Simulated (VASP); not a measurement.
Crystal: Ta.

```
CELL_PARAMETERS angstrom
-1.65130 1.65130 1.65130
1.65130 -1.65130 1.65130
1.65130 1.65130 -1.65130
ATOMIC_POSITIONS crystal
Ta 0.00000 0.00000 0.00000
```

* Program: VASP 6.6.1
* Task: relaxation of cell and atoms
* Functional: PBE
* Potentials or basis: VASP PAW PBE potentials, release 64 (Ta_pv)
* Cutoff: 500 eV
* k mesh: 9 × 9 × 9
* Occupations: fermi-dirac, width 0.05 eV
* Spin: no spin polarisation

At the start: pressure 3.3 GPa; volume 18.01 Å³/atom.

**Question.** Where does the relaxation end?

**Answer.** Over 3 steps the energy falls by 3.3 meV/atom and the volume is 18.34 Å³/atom (+1.8 %); space group Im-3m (No. 229, to 0.05 Å).

The path:
| step | energy change (eV) | largest force (eV/Å) | pressure (GPa) | volume (Å³) |
| --- | --- | --- | --- | --- |
| 1 | 0.0000 | 0.0000 | 3.32 | 18.01 |
| 2 | 0.0095 | 0.0000 | -6.06 | 19.00 |
| 3 | -0.0033 | 0.0000 | -0.03 | 18.34 |

Final structure:
```
Ta
1.0
    -1.66132    1.66132    1.66132
     1.66132   -1.66132    1.66132
     1.66132    1.66132   -1.66132
Ta
1
Direct
  0.00000 0.00000 0.00000
```

Time and hardware: the PBE cell relaxation behind this took 16 s (wall time) on one MPI rank of Intel Xeon 8259CL. Launch command: `mpirun -np 1 vasp_std > vasp.out`. The host was shared, so the time is rough.
